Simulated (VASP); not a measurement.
# Sc (P6_3/mmc) in VASP: single point with PBE

Aim: the single point of Sc with PBE.

Everything below comes from runs of VASP 6.6.1. Logs are shortened: lines on timing, memory, paths and dates and some standing lists are left out, and cuts for length are marked.

## Step 1: The cell of the first run

It takes space group P6_3/mmc (No. 194, hexagonal). The conventional cell has a = 3.319 Å, b = 3.319 Å, c = 5.163 Å, α = 90.00°, β = 90.00°, γ = 120.00°. Within 4.2 Å of Sc (site symmetry -6m2) lie 12 Sc at 3.21 to 3.32 Å.

## Step 2: Single point, PBE

INCAR reads:

```
PREC = Accurate
ENCUT = 500
EDIFF = 1E-6
ISMEAR = 0
SIGMA = 0.1
LREAL = F
LASPH = T
NELM = 120
ALGO = Normal
ISIF = 2
LWAVE = F
LCHARG = T
GGA = PE
LELF = T
LVHAR = T
NBANDS = 18
GGA_COMPAT = F
```

KPOINTS reads:

```
regular mesh
0
Gamma
  15 15 8
```

POSCAR reads:

```
Sc
1.0
    3.3194677635      0.0000000000      0.0000000000
   -1.6597338818      2.8747434103      0.0000000000
    0.0000000000      0.0000000000      5.1626418297
Sc
2
Direct
    0.3333333333      0.6666666667      0.2500000000
    0.6666666667      0.3333333333      0.7500000000
```

Potentials or basis: VASP PAW PBE potentials, release 64 (Sc_sv).

On the command line:

```console
> cat potpaw_PBE.64/Sc_sv/POTCAR > POTCAR
> mpirun -np 1 vasp_std > vasp.out
```

OUTCAR:

```text
PREC = Accurate
   ENCUT = 500
   EDIFF = 1E-6
   ISMEAR = 0
   LREAL = F
   LASPH = T
   NELM = 120
   ISIF = 2
   GGA = PE

 ion  position               nearest neighbor table
   1  0.333  0.667  0.250-   2 3.21   2 3.21   2 3.21   2 3.21   2 3.21   2 3.21
   2  0.667  0.333  0.750-   1 3.21   1 3.21   1 3.21   1 3.21   1 3.21   1 3.21

  LATTYP: Found a hexagonal cell.
 ALAT       =     3.3194677635
 C/A-ratio  =     1.5552619268

  Lattice vectors:

 A1 = (   3.3194677635,   0.0000000000,   0.0000000000)
 A2 = (  -1.6597338818,   2.8747434103,   0.0000000000)
 A3 = (   0.0000000000,   0.0000000000,   5.1626418297)

Analysis of symmetry for initial positions (statically):
=====================================================================
 Subroutine PRICEL returns:
 Original cell was already a primitive cell.

 Routine SETGRP: Setting up the symmetry group for a
 hexagonal supercell.

 Subroutine GETGRP returns: Found 24 space group operations
 (whereof 12 operations were pure point group operations)
 out of a pool of 24 trial point group operations.

The static configuration has the point symmetry D_3d.
 The point group associated with its full space group is D_6h.

Analysis of symmetry for dynamics (positions and initial velocities):
=====================================================================
 Subroutine PRICEL returns:
 Original cell was already a primitive cell.

 Routine SETGRP: Setting up the symmetry group for a
 hexagonal supercell.

 Subroutine GETGRP returns: Found 24 space group operations
 (whereof 12 operations were pure point group operations)
 out of a pool of 24 trial point group operations.

The dynamic configuration has the point symmetry D_3d.
 The point group associated with its full space group is D_6h.

 Subroutine INISYM returns: Found 24 space group operations
 (whereof 12 operations are pure point group operations),
 and found     1 'primitive' translations

----------------------------------------------------------------------------------------

                                     Primitive cell

  volume of cell :      49.2651

  direct lattice vectors                    reciprocal lattice vectors
     3.319467764  0.000000000  0.000000000     0.301253114  0.173928566  0.000000000
    -1.659733882  2.874743410  0.000000000     0.000000000  0.347857133  0.000000000
     0.000000000  0.000000000  5.162641830     0.000000000  0.000000000  0.193699279

  length of vectors
     3.319467764  3.319467764  5.162641830     0.347857133  0.347857133  0.193699279

  position of ions in fractional coordinates (direct lattice)
     0.333333333  0.666666667  0.250000000
     0.666666667  0.333333333  0.750000000

  ion indices of the primitive-cell ions
   primitive index   ion index
                 1           1
                 2           2

----------------------------------------------------------------------------------------

 KPOINTS: regular mesh

Automatic generation of k-mesh.
 Grid dimensions read from file:
 generate k-points for:   15   15    8

 Generating k-lattice:

  Cartesian coordinates                     Fractional coordinates (reciprocal lattice)
     0.020083541  0.011595238  0.000000000     0.066666667  0.000000000  0.000000000
     0.000000000  0.023190476  0.000000000     0.000000000  0.066666667  0.000000000
     0.000000000  0.000000000  0.024212410     0.000000000  0.000000000  0.125000000

  Length of vectors
     0.023190476  0.023190476  0.024212410

  Shift w.r.t. Gamma in fractional coordinates (k-lattice)
     0.000000000  0.000000000  0.000000000

 Subroutine IBZKPT returns following result:
 ===========================================

 Found    135 irreducible k-points:

 Following reciprocal coordinates:
            Coordinates               Weight
  0.000000  0.000000  0.000000      1.000000
  0.066667 -0.000000  0.000000      6.000000
  0.133333 -0.000000  0.000000      6.000000
  0.200000 -0.000000  0.000000      6.000000
  0.266667 -0.000000  0.000000      6.000000
  0.333333 -0.000000  0.000000      6.000000
[... 16 lines left out ...]
  0.333333  0.200000  0.000000     12.000000
  0.400000  0.200000  0.000000      6.000000
 [... further k-points ...]
   k-points           NKPTS =    135   k-points in BZ     NKDIM =    135   number of bands    NBANDS=     18
   number of dos      NEDOS =    301   number of ions     NIONS =      2
   total plane-waves  NPLWV =  23040
   dimension x,y,z NGX =    24 NGY =   24 NGZ =   40
   dimension x,y,z NGXF=    48 NGYF=   48 NGZF=   80
   ions per type =               2
   NGX,Y,Z   is equivalent  to a cutoff of  12.02, 12.02, 12.88 a.u.
   NGXF,Y,Z  is equivalent  to a cutoff of  24.04, 24.04, 25.76 a.u.
 SYSTEM =  unknown system
   PREC   = accura    normal or accurate (medium, high low for compatibility)
   ISTART =      0    job   : 0-new  1-cont  2-samecut
   ICHARG =      2    charge: 1-file 2-atom 10-const
   ISPIN  =      1    spin polarized calculation?
   LNONCOLLINEAR =      F non collinear calculations
   LSORBIT =      F    spin-orbit coupling
   LASPH  =      T    aspherical Exc in radial PAW
   ENCUT  =  500.0 eV  36.75 Ry    6.06 a.u.   6.05  6.05  9.41*2*pi/ulx,y,z
   NELM   =    120;   NELMIN=  2; NELMDL= -5     # of ELM steps
   EDIFF  = 0.1E-05   stopping-criterion for ELM
   LREAL  =      F    real-space projection
   EDIFFG = 0.1E-04   stopping-criterion for IOM
   NSW    =      0    number of steps for IOM
   IBRION =     -1    ionic relax: 0-MD 1-quasi-New 2-CG
   NFREE  =      0    steps in history (QN), initial steepest desc. (CG)
   ISIF   =      2    stress and relaxation
   ISYM   =      2    0-nonsym 1-usesym 2-fastsym
   POTIM  = 0.5000    time-step for ionic-motion
   TEBEG  =    0.0;   TEEND  =   0.0 temperature during run
   PSTRESS=    0.0 pullay stress
   NELECT =      22.0000    total number of electrons
   NUPDOWN=      -1.0000    fix difference up-down
   EMIN   =  10.00;   EMAX   =-10.00  energy-range for DOS
   EFERMI =   0.00;   METHOD = LEGACY
   ISMEAR =     0;   SIGMA  =   0.10  broadening in eV -4-tet -1-fermi 0-gaus
   EFERMI_NEDOS =   21; number of points for ismear=-14 and -15
   IALGO  =     38    algorithm
   IMIX   =      4    mixing-type and parameters
     AMIX     =   0.40;   BMIX     =  1.00
     AMIX_MAG =   1.60;   BMIX_MAG =  1.00
  volume/ion in A,a.u.               =      24.63       166.23
  Fermi-wavevector in a.u.,A,eV,Ry     =   1.251322  2.364656 21.304107  1.565808
  Thomas-Fermi vector in A             =   2.385275
   LORBIT       =      0    0 simple, 1 ext, 2 COOP (PROOUT), +10 PAW based schemes
   GGA     = PE    functional components
   LHFCALC =     F    Hartree Fock is set to
   AEXX    =    0.0000 exact exchange contribution
   IVDW    =     0    specifies the selected vdW correction
   LEPSILON=     F    determine dielectric tensor
   LRPA    =     F    only Hartree local field effects (RPA)
 non-spin polarized calculation
 Gauss-broadening in eV      SIGMA  =   0.10
  energy-cutoff  :      500.00
  volume of cell :       49.27
 maximum number of plane-waves:      1278
   NGX = 13   NGY = 13   NGZ = 19

 number of electron      21.9999999 magnetization

 Free energy of the ion-electron system (eV)
  ---------------------------------------------------
  ext. energy  EPLUGINS =         0.00000000
  ---------------------------------------------------
  free energy    TOTEN  =       -12.50797109 eV

  energy without entropy =      -12.48717639  energy(sigma->0) =      -12.49757374

 E-fermi :   3.6829     XC(G=0):  -9.8794

 val. band max:        3.6824300522   @ k =   0.4000   0.2000   0.3750
 cond. band min:       3.6843210723   @ k =   0.4000  -0.0000   0.2500
 fundamental gap:      0.0018910201
 Fermi energy:         3.6829170064

 k-point     1 :       0.0000    0.0000    0.0000
  band No.  band energies     occupation
      1     -45.7331      2.00000
      2     -45.6615      2.00000
      3     -24.5632      2.00000
      4     -24.2219      2.00000
      5     -24.2219      2.00000
      6     -24.1547      2.00000
[... 10 lines left out ...]
     17       5.9885      0.00000
     18       5.9885      0.00000

 k-point     2 :       0.0667   -0.0000    0.0000
  band No.  band energies     occupation
      1     -45.7310      2.00000
      2     -45.6608      2.00000
      3     -24.5574      2.00000
      4     -24.2329      2.00000
      5     -24.2258      2.00000
      6     -24.1663      2.00000
[... 10 lines left out ...]
     17       5.9091      0.00000
     18       5.9280      0.00000

 k-point     3 :       0.1333   -0.0000    0.0000
  band No.  band energies     occupation
      1     -45.7251      2.00000
      2     -45.6590      2.00000
      3     -24.5404      2.00000
      4     -24.2641      2.00000
      5     -24.2365      2.00000
      6     -24.1988      2.00000
[... 10 lines left out ...]
     17       5.8960      0.00000
     18       5.9688      0.00000

 k-point     4 :       0.2000   -0.0000    0.0000
  band No.  band energies     occupation
      1     -45.7160      2.00000
      2     -45.6565      2.00000
      3     -24.5139      2.00000
      4     -24.3106      2.00000
      5     -24.2518      2.00000
      6     -24.2456      2.00000
[... 375 lines left out ...]
      4     -24.3981      2.00000
      5     -24.3887      2.00000
      6     -24.3061      2.00000
[... 10 lines left out ...]
     17       7.3063      0.00000
     18       7.5839      0.00000

 k-point    23 :       0.3333    0.2000    0.0000
  band No.  band energies     occupation
      1     -45.6736      2.00000
      2     -45.6544      2.00000
      3     -24.4479      2.00000
      4     -24.3871      2.00000
      5     -24.3659      2.00000
      6     -24.3332      2.00000
[... 10 lines left out ...]
     17       7.4716      0.00000
     18       7.5818      0.00000

 k-point    24 :       0.4000    0.2000    0.0000
  band No.  band energies     occupation
      1     -45.6701      2.00000
      2     -45.6556      2.00000
      3     -24.4565      2.00000
      4     -24.3821      2.00000
      5     -24.3503      2.00000
      6     -24.3475      2.00000
[... 10 lines left out ...]
     17       7.4593      0.00000
     18       7.5809      0.00000

 [... further k-points ...]
[... 5 lines left out ...]
  --------------------------------------------------------------------------------------
  -------------------------------------------------------------------------------------
  Total        0.0040094      0.0040094      0.0054948     -0.0000000      0.0000000      0.0000000
  in kB        0.1303926      0.1303926      0.1787008     -0.0000000      0.0000000      0.0000000
  external PRESSURE =       0.1464953 kB  Pullay stress =       0.0000000 kB

 VOLUME and BASIS-vectors are now :
 -----------------------------------------------------------------------------
  energy-cutoff  :      500.00
  volume of cell :       49.27
      direct lattice vectors                 reciprocal lattice vectors
     3.319467764  0.000000000  0.000000000     0.301253114  0.173928566  0.000000000
    -1.659733882  2.874743410  0.000000000     0.000000000  0.347857133  0.000000000
     0.000000000  0.000000000  5.162641830     0.000000000  0.000000000  0.193699279

 POSITION                                       TOTAL-FORCE (eV/Angst)
 -----------------------------------------------------------------------------------
     -0.00000      1.91650      1.29066        -0.000000      0.000000      0.000000
      1.65973      0.95825      3.87198         0.000000     -0.000000      0.000000
 -----------------------------------------------------------------------------------
    total drift:                                0.000000     -0.000000      0.000000

  FREE ENERGIE OF THE ION-ELECTRON SYSTEM (eV)
  ---------------------------------------------------
  free  energy   TOTEN  =       -12.5079710896 eV

  energy  without entropy=      -12.4871763864  energy(sigma->0) =      -12.49757374
```

Run time: 68 s. Hardware: 1 thread of Intel Xeon 8481C, shared host; peak memory 0.22 GiB.

Results:

* Free energy: -12.5080 eV
* Pressure: 0.0 GPa
* Band gap on the k mesh: zero (bands 11 and 12 overlap by 1.49 eV)

Levels at points of the mesh, in eV from the Fermi level:
| k point | band 8 | band 9 | band 10 | band 11 | band 12 | band 13 | band 14 | band 15 |
| --- | --- | --- | --- | --- | --- | --- | --- | --- |
| (0.00, 0.00, 0.00) | -27.81 | -5.13 | -1.63 | 0.62 | 1.59 | 1.59 | 1.86 | 2.04 |
| (0.00, 0.00, 0.50) | -27.87 | -3.58 | -3.58 | 0.98 | 0.98 | 1.50 | 1.50 | 1.50 |
